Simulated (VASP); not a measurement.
# ClF5 in VASP: further runs

The runs below take ClF5 through single point, relaxation of the atoms, with PBE+D3(BJ).

Program: VASP 6.6.1. These are calculated values, not measurements. Logs are shortened: lines on timing, memory, paths and dates and some standing lists are left out, and cuts for length are marked.

## 1. The cell of the first run

The cell holds a molecule in a box, 6 atoms: a = 12.400 Å, b = 11.700 Å, c = 11.800 Å, α = 90.00°, β = 90.00°, γ = 90.00°.

## 2. Single point, PBE+D3(BJ)

INCAR

```
  PREC = Accurate
  ENCUT = 520
  EDIFF = 1E-7
  ISMEAR = 0
  SIGMA = 0.01
  LREAL = F
  LASPH = T
  NELM = 80
  ALGO = Normal
  ISIF = 2
  LWAVE = F
  LCHARG = T
  GGA = PE
  IVDW = 12
  LELF = T
  LVHAR = T
  NBANDS = 30
```

KPOINTS

```
regular mesh
0
Gamma
  1 1 1
```

POSCAR

```
ClF5
1.0
   12.4000000000      0.0000000000      0.0000000000
    0.0000000000     11.7000000000      0.0000000000
    0.0000000000      0.0000000000     11.8000000000
Cl F
1 5
Direct
    0.5000000000      0.4952477107      0.5059011232
    0.6377289312      0.5004768175      0.5005455228
    0.3622710688      0.5004768175      0.5005455228
    0.5000000000      0.6054448522      0.6011356975
    0.5000000000      0.5923149994      0.4063219694
    0.5000000000      0.3955009729      0.3999393039
```

Potentials or basis: VASP PAW PBE potentials, release 64 (Cl, F).

Started as:

```console
$ cat potpaw_PBE.64/Cl/POTCAR potpaw_PBE.64/F/POTCAR > POTCAR
$ mpirun -np 1 vasp_gam > vasp.out
```

OUTCAR:

```text
PREC = Accurate
   ENCUT = 520
   EDIFF = 1E-7
   ISMEAR = 0
   LREAL = F
   LASPH = T
   NELM = 80
   ISIF = 2
   GGA = PE
   IVDW = 12
 IVDW          = 12

 ion  position               nearest neighbor table
   1  0.500  0.495  0.506-   5 1.63   3 1.71   2 1.71   4 1.71   6 1.71
   2  0.638  0.500  0.501-   1 1.71
   3  0.362  0.500  0.501-   1 1.71
   4  0.500  0.605  0.601-   1 1.71
   5  0.500  0.592  0.406-   1 1.63
   6  0.500  0.396  0.400-   1 1.71

  LATTYP: Found a simple orthorhombic cell.
 ALAT       =    11.7000000000
 B/A-ratio  =     1.0085470085
 C/A-ratio  =     1.0598290598

  Lattice vectors:

 A1 = (   0.0000000000,  11.7000000000,   0.0000000000)
 A2 = (   0.0000000000,   0.0000000000,  11.8000000000)
 A3 = (  12.4000000000,   0.0000000000,   0.0000000000)

Analysis of symmetry for initial positions (statically):
=====================================================================
 Subroutine PRICEL returns:
 Original cell was already a primitive cell.

 Routine SETGRP: Setting up the symmetry group for a
 simple orthorhombic supercell.

 Subroutine GETGRP returns: Found  2 space group operations
 (whereof  2 operations were pure point group operations)
 out of a pool of  8 trial point group operations.

The static configuration has the point symmetry C_1h.

Analysis of symmetry for dynamics (positions and initial velocities):
=====================================================================
 Subroutine PRICEL returns:
 Original cell was already a primitive cell.

 Routine SETGRP: Setting up the symmetry group for a
 simple orthorhombic supercell.

 Subroutine GETGRP returns: Found  2 space group operations
 (whereof  2 operations were pure point group operations)
 out of a pool of  8 trial point group operations.

The dynamic configuration has the point symmetry C_1h.

 Subroutine INISYM returns: Found  2 space group operations
 (whereof  2 operations are pure point group operations),
 and found     1 'primitive' translations

----------------------------------------------------------------------------------------

                                     Primitive cell

  volume of cell :    1711.9440

  direct lattice vectors                    reciprocal lattice vectors
    12.400000000  0.000000000  0.000000000     0.080645161  0.000000000  0.000000000
[... 71 lines left out ...]
   LREAL  =      F    real-space projection
   EDIFFG = 0.1E-05   stopping-criterion for IOM
   NSW    =      0    number of steps for IOM
   IBRION =     -1    ionic relax: 0-MD 1-quasi-New 2-CG
   NFREE  =      0    steps in history (QN), initial steepest desc. (CG)
   ISIF   =      2    stress and relaxation
   ISYM   =      2    0-nonsym 1-usesym 2-fastsym
   POTIM  = 0.5000    time-step for ionic-motion
   TEBEG  =    0.0;   TEEND  =   0.0 temperature during run
   PSTRESS=    0.0 pullay stress
   NELECT =      42.0000    total number of electrons
   NUPDOWN=      -1.0000    fix difference up-down
   EMIN   =  10.00;   EMAX   =-10.00  energy-range for DOS
   EFERMI =   0.00;   METHOD = LEGACY
   ISMEAR =     0;   SIGMA  =   0.01  broadening in eV -4-tet -1-fermi 0-gaus
   EFERMI_NEDOS =   21; number of points for ismear=-14 and -15
   IALGO  =     38    algorithm
   IMIX   =      4    mixing-type and parameters
     AMIX     =   0.40;   BMIX     =  1.00
     AMIX_MAG =   1.60;   BMIX_MAG =  1.00
  volume/ion in A,a.u.               =     285.32      1925.46
  Fermi-wavevector in a.u.,A,eV,Ry     =   0.475694  0.898932  3.078797  0.226285
  Thomas-Fermi vector in A             =   1.470679
   LORBIT       =      0    0 simple, 1 ext, 2 COOP (PROOUT), +10 PAW based schemes
   GGA     = PE    functional components
   LHFCALC =     F    Hartree Fock is set to
   AEXX    =    0.0000 exact exchange contribution
   IVDW    =    12    specifies the selected vdW correction
   LEPSILON=     F    determine dielectric tensor
   LRPA    =     F    only Hartree local field effects (RPA)
 non-spin polarized calculation
 Gauss-broadening in eV      SIGMA  =   0.01
  energy-cutoff  :      520.00
  volume of cell :     1711.94
 maximum number of plane-waves:     23038
 NGX is ok and might be reduce to    96
   NGX = 47   NGY = 43   NGZ = 43

 number of electron      41.9999999 magnetization

 Free energy of the ion-electron system (eV)
  ---------------------------------------------------
  ext. energy  EPLUGINS =         0.00000000
  ---------------------------------------------------
  free energy    TOTEN  =       -14.51840775 eV

  energy without entropy =      -14.51840775  energy(sigma->0) =      -14.51840775

 E-fermi :  -9.0196     XC(G=0):  -0.7400

 val. band max:       -9.1096854377   @ k =   0.0000   0.0000   0.0000
 cond. band min:      -5.4597024454   @ k =   0.0000   0.0000   0.0000
 fundamental gap:      3.6499829923
 Fermi energy:        -9.0195625021

 k-point     1 :       0.0000    0.0000    0.0000
  band No.  band energies     occupation
      1     -34.2282      2.00000
      2     -30.9874      2.00000
      3     -30.6808      2.00000
      4     -30.6795      2.00000
      5     -29.7882      2.00000
      6     -23.3417      2.00000
[... 22 lines left out ...]
     29       0.9693      0.00000
     30       1.0986      0.00000

------------------------ aborting loop because EDIFF is reached ----------------------------------------

 Edisp (eV)   -0.09140

 E8    (eV) :    -0.0274

  FORCE on cell =-STRESS in cart. coord.  units (eV):
  Direction    XX          YY          ZZ          XY          YZ          ZX
  --------------------------------------------------------------------------------------
  -------------------------------------------------------------------------------------
  Total       0.12391    -0.01979    -0.03102     0.00000     0.14373     0.00000
  in kB       0.11597    -0.01852    -0.02904     0.00000     0.13451     0.00000
  external pressure =        0.02 kB  Pullay stress =        0.00 kB

 VOLUME and BASIS-vectors are now :
 -----------------------------------------------------------------------------
  energy-cutoff  :      520.00
  volume of cell :     1711.94
      direct lattice vectors                 reciprocal lattice vectors
    12.400000000  0.000000000  0.000000000     0.080645161  0.000000000  0.000000000
     0.000000000 11.700000000  0.000000000     0.000000000  0.085470085  0.000000000
     0.000000000  0.000000000 11.800000000     0.000000000  0.000000000  0.084745763

 POSITION                                       TOTAL-FORCE (eV/Angst)
 -----------------------------------------------------------------------------------
      6.20000      5.79440      5.96963         0.000000     -0.060201      0.061469
      7.90784      5.85558      5.90644         0.110693      0.006160     -0.006797
      4.49216      5.85558      5.90644        -0.110693      0.006160     -0.006797
      6.20000      7.08370      7.09340         0.000000      0.085217      0.070485
      6.20000      6.93009      4.79460         0.000000      0.034437     -0.035443
      6.20000      4.62736      4.71928         0.000000     -0.071772     -0.082916
 -----------------------------------------------------------------------------------
    total drift:                                0.000000      0.000192      0.003502

  FREE ENERGIE OF THE ION-ELECTRON SYSTEM (eV)
  ---------------------------------------------------
  free  energy   TOTEN  =       -14.6098069366 eV

  energy  without entropy=      -14.6098069366  energy(sigma->0) =      -14.60980694
```

stdout:

```text
POSCAR found type information on POSCAR ClF
 POSCAR found :  2 types and       6 ions
 scaLAPACK will be used
 LDA part: xc-table for (Slater+PW92), standard interpolation
 POSCAR, INCAR and KPOINTS ok, starting setup
 FFT: planning ... GRIDC
 FFT: planning ... GRID_SOFT
 FFT: planning ... GRID
 WAVECAR not read
 entering main loop
```

Run time: 4.4 min. Hardware: 1 thread of Intel Xeon Platinum 8259CL at 2.50GHz (Skylake/Cascade Lake), shared host; peak memory 1.3 GiB.

What came out:

```
Free energy                     : -14.6098 eV
Largest force                   : 0.111 eV/Å
Gap between the frontier levels : 3.65 eV
Dispersion energy per atom      : -0.015 eV
```

Forces on the atoms (eV/Å):
```
Cl   0.000 -0.060  0.061
F    0.111  0.006 -0.007
F   -0.111  0.006 -0.007
F    0.000  0.085  0.070
F    0.000  0.034 -0.035
F    0.000 -0.072 -0.083
```

## 3. Relaxation of the atoms, PBE+D3(BJ)

INCAR

```
SYSTEM = ClF5
PREC     = Accurate       ! precision mode
ENCUT    = 520            ! plane-wave cutoff, eV
EDIFF    = 1E-6           ! SCF threshold, eV
ISMEAR   = 0              ! smearing method
SIGMA    = 0.01           ! smearing width, eV
LREAL    = .FALSE.        ! projectors in reciprocal space
LASPH    = .TRUE.         ! aspherical terms in the spheres
NELM     = 80             ! most SCF steps
ALGO     = Normal         ! electronic algorithm
ISIF     = 2              ! what is computed and relaxed
LWAVE    = .FALSE.        ! write WAVECAR
LCHARG   = .FALSE.        ! write CHGCAR
GGA      = PE             ! functional
IVDW     = 12             ! dispersion correction
IBRION   = 2              ! ionic algorithm
NSW      = 80             ! ionic steps
EDIFFG   = -0.01          ! ionic threshold
```

KPOINTS

```
regular mesh
0
G
  1 1 1
  0 0 0
```

POSCAR

```
ClF5
1.0
   12.4000000000      0.0000000000      0.0000000000
    0.0000000000     11.7000000000      0.0000000000
    0.0000000000      0.0000000000     11.8000000000
Cl F
1 5
Direct
    0.5000000000      0.4957046248      0.5061500465
    0.6377391018      0.5009268556      0.5009450613
    0.3622608982      0.5009268556      0.5009450613
    0.5000000000      0.6052885839      0.6010910599
    0.5000000000      0.5919038343      0.4063489706
    0.5000000000      0.3947114161      0.3989089401
```

Potentials or basis: VASP PAW PBE potentials, release 64 (Cl, F).

Started as:

```console
$ cat potpaw_PBE.64/Cl/POTCAR potpaw_PBE.64/F/POTCAR > POTCAR
$ mpirun -np 1 vasp_gam > vasp.out
```

OUTCAR:

```text
SYSTEM = ClF5
   PREC = Accurate
   ENCUT = 520
   EDIFF = 1E-6
   ISMEAR = 0
   LREAL = .FALSE.
   LASPH = .TRUE.
   NELM = 80
   ISIF = 2
   GGA = PE
   IVDW = 12
   IBRION = 2
   NSW = 80
   EDIFFG = -0.01
 IVDW          = 12

 ion  position               nearest neighbor table
   1  0.500  0.496  0.506-   5 1.63   4 1.70   2 1.71   3 1.71   6 1.73
   2  0.638  0.501  0.501-   1 1.71
   3  0.362  0.501  0.501-   1 1.71
   4  0.500  0.605  0.601-   1 1.70
   5  0.500  0.592  0.406-   1 1.63
   6  0.500  0.395  0.399-   1 1.73

  LATTYP: Found a simple orthorhombic cell.
 ALAT       =    11.7000000000
 B/A-ratio  =     1.0085470085
 C/A-ratio  =     1.0598290598

  Lattice vectors:

 A1 = (   0.0000000000,  11.7000000000,   0.0000000000)
 A2 = (   0.0000000000,   0.0000000000,  11.8000000000)
 A3 = (  12.4000000000,   0.0000000000,   0.0000000000)

Analysis of symmetry for initial positions (statically):
=====================================================================
 Subroutine PRICEL returns:
 Original cell was already a primitive cell.

 Routine SETGRP: Setting up the symmetry group for a
 simple orthorhombic supercell.

 Subroutine GETGRP returns: Found  2 space group operations
 (whereof  2 operations were pure point group operations)
 out of a pool of  8 trial point group operations.

The static configuration has the point symmetry C_1h.

Analysis of symmetry for dynamics (positions and initial velocities):
[... 123 lines left out ...]
   IVDW    =    12    specifies the selected vdW correction
   LEPSILON=     F    determine dielectric tensor
   LRPA    =     F    only Hartree local field effects (RPA)
 conjugate gradient relaxation of ions
 non-spin polarized calculation
 Gauss-broadening in eV      SIGMA  =   0.01
  energy-cutoff  :      520.00
  volume of cell :     1711.94
 maximum number of plane-waves:     23038
 NGX is ok and might be reduce to    96
   NGX = 47   NGY = 43   NGZ = 43

--------------------------------------- Ionic step        1  -------------------------------------------

 number of electron      42.0000002 magnetization

 Free energy of the ion-electron system (eV)
  ---------------------------------------------------
  ext. energy  EPLUGINS =         0.00000000
  ---------------------------------------------------
  free energy    TOTEN  =       -14.51580638 eV

  energy without entropy =      -14.51580638  energy(sigma->0) =      -14.51580638

------------------------ aborting loop because EDIFF is reached ----------------------------------------

 Edisp (eV)   -0.09134

 E8    (eV) :    -0.0274
[... 343 lines left out ...]
--------------------------------------- Ionic step        9  -------------------------------------------

 number of electron      42.0000000 magnetization

 Free energy of the ion-electron system (eV)
  ---------------------------------------------------
  ext. energy  EPLUGINS =         0.00000000
  ---------------------------------------------------
  free energy    TOTEN  =       -14.51975745 eV

  energy without entropy =      -14.51975745  energy(sigma->0) =      -14.51975745

 E-fermi :  -9.0495     XC(G=0):  -0.7464

 val. band max:       -9.1391772279   @ k =   0.0000   0.0000   0.0000
 cond. band min:      -5.5165607763   @ k =   0.0000   0.0000   0.0000
 fundamental gap:      3.6226164516
 Fermi energy:        -9.0495122579

 k-point     1 :       0.0000    0.0000    0.0000
  band No.  band energies     occupation
      1     -34.1877      2.00000
      2     -30.9753      2.00000
      3     -30.6403      2.00000
      4     -30.6382      2.00000
      5     -29.7679      2.00000
      6     -23.3803      2.00000
[... 54 lines left out ...]
  FREE ENERGIE OF THE ION-ELECTRON SYSTEM (eV)
  ---------------------------------------------------
  free  energy   TOTEN  =       -14.6110426299 eV

  energy  without entropy=      -14.6110426299  energy(sigma->0) =      -14.61104263

 reached required accuracy - stopping structural energy minimisation
```

OSZICAR:

```text
N       E                     dE             d eps       ncg     rms          rms(c)
DAV:   1     0.507448963336E+03    0.50745E+03   -0.13525E+04    66   0.110E+03
DAV:   2     0.190307479539E+03   -0.31714E+03   -0.31421E+03    91   0.202E+02
DAV:   3     0.243845553530E+01   -0.18787E+03   -0.18748E+03    76   0.135E+02
[... 108 lines left out ...]
DAV:   2    -0.145197313695E+02   -0.10807E-03   -0.14439E-03    58   0.293E-01    0.270E-02
DAV:   3    -0.145197381099E+02   -0.67404E-05   -0.93008E-06    58   0.293E-02    0.144E-02
DAV:   4    -0.145197552115E+02   -0.17102E-04   -0.29345E-06    34   0.194E-02    0.264E-03
DAV:   5    -0.145197571061E+02   -0.18945E-05   -0.75562E-07    26   0.818E-03    0.123E-03
DAV:   6    -0.145197574535E+02   -0.34738E-06   -0.78479E-08    26   0.248E-03
   9 F= -.14611043E+02 E0= -.14611043E+02  d E =-.858757E-04
```

CONTCAR:

```text
ClF5
   1.00000000000000
    12.4000000000000004    0.0000000000000000    0.0000000000000000
     0.0000000000000000   11.6999999999999993    0.0000000000000000
     0.0000000000000000    0.0000000000000000   11.8000000000000007
  Cl              F
     1     5
Direct
     0.5000000000000000    0.4952873287056911    0.5058625119646095
     0.6381866467336460    0.5004338004359414    0.5005727899921343
     0.3618133532663539    0.5004338004359414    0.5005727899921343
     0.5000000000000000    0.6057362534720320    0.6015147015453217
     0.5000000000000000    0.5924054712648975    0.4062202116441779
     0.5000000000000000    0.3951655159854918    0.3996461345616210

  0.00000000E+00  0.00000000E+00  0.00000000E+00
  0.00000000E+00  0.00000000E+00  0.00000000E+00
  0.00000000E+00  0.00000000E+00  0.00000000E+00
  0.00000000E+00  0.00000000E+00  0.00000000E+00
  0.00000000E+00  0.00000000E+00  0.00000000E+00
  0.00000000E+00  0.00000000E+00  0.00000000E+00
```

Wall time 18 min (1 thread of Intel Xeon Platinum 8259CL at 2.50GHz (Skylake/Cascade Lake), shared host); peak memory 1.5 GiB.

What came out:

```
Free energy                     : -14.6110 eV
Energy gained by relaxing       : 0.6 meV/atom
Ionic steps                     : 9
Largest force after relaxing    : 0.007 eV/Å
Gap between the frontier levels : 3.62 eV
Dispersion energy per atom      : -0.015 eV
```

Forces on the atoms (eV/Å):
```
Cl   0.000 -0.005  0.004
F    0.001  0.002 -0.001
F   -0.001  0.002 -0.001
F    0.000  0.004 -0.001
F    0.000  0.001  0.003
F    0.000 -0.003 -0.005
```

Step by step:
```csv
step,energy change (eV),largest force (eV/Å),pressure (GPa)
1,0.0000,0.4450,-0.01
2,0.0027,0.7182,-0.03
3,-0.0032,0.0664,-0.02
4,-0.0036,0.0346,-0.02
5,-0.0037,0.0470,-0.03
6,-0.0038,0.0511,-0.02
7,-0.0038,0.0234,-0.02
8,-0.0039,0.0164,-0.02
9,-0.0039,0.0069,-0.02
```

Final structure:
```xyz
6
Lattice="12.4000 0.0000 0.0000 0.0000 11.7000 0.0000 0.0000 0.0000 11.8000" Properties=species:S:1:pos:R:3 pbc="T T T"
Cl    6.2000    5.7949    5.9692
F     7.9135    5.8551    5.9068
F     4.4865    5.8551    5.9068
F     6.2000    7.0871    7.0979
F     6.2000    6.9311    4.7934
F     6.2000    4.6234    4.7158
```

Levels at points of the mesh, in eV from the valence-band top:
```tsv
k point	band 17	band 18	band 19	band 20	band 21	band 22	band 23	band 24	band 25
(0.00, 0.00, 0.00)	-1.19	-1.04	-1.04	-0.43	0.00	3.62	5.42	5.42	8.96
```
